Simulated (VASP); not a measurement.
LiH, 4 atoms in the cell. It takes space group P6_3/mmc (No. 194, hexagonal). Conventional cell: a = 3.256 Å, b = 3.256 Å, c = 4.068 Å, α = 90.00°, β = 90.00°, γ = 120.00°. Within 2.5 Å of Li (site symmetry -6m2) lie 5 H at 1.88 to 2.03 Å. H (site symmetry -6m2) has 5 Li at 1.88 to 2.03 Å within 2.5 Å. 

* Program: VASP 6.6.1
* Task: G0W0 quasiparticle levels
* Functional: PBE
* Potentials or basis: VASP PAW PBE potentials, release 64 (Li_GW, H_GW)
* Cutoff: 500 eV
* k mesh: 6 × 6 × 4
* Occupations: gaussian, width 0.01 eV
* Spin: no spin polarisation
* Dipole correction: no
* GW scheme: G0W0
* GW iterations: 1
* Cutoff of the response function: 150
* Frequency points: 96
* Empty bands: 49
* Further INCAR settings: ALGO = EVGW0; EDIFF = 1e-08; NBANDS = 51

Potentials or basis: VASP PAW PBE potentials, release 64 (Li_GW, H_GW).

The run is started by

```bash
$ cat potpaw_PBE.64/Li_GW/POTCAR potpaw_PBE.64/H_GW/POTCAR > POTCAR
$ cp INCAR.step1 INCAR
$ mpirun -np 1 vasp_std > vasp.out
$ cp INCAR.step2 INCAR
$ mpirun -np 1 vasp_std > vasp.out
$ cp INCAR.step3 INCAR
$ mpirun -np 1 vasp_std > vasp.out
```

Hardware: 1 thread of Intel(R) Xeon(R) Platinum 8375C CPU @ 2.90GHz (Ice Lake), with other jobs on the host.

Task: Estimate the wall time of this run.

Result: Wall time 3 min on 1 thread of Intel(R) Xeon(R) Platinum 8375C CPU @ 2.90GHz (Ice Lake), with other jobs on the host, peak memory 0.57 GiB. Counts: k points 21.
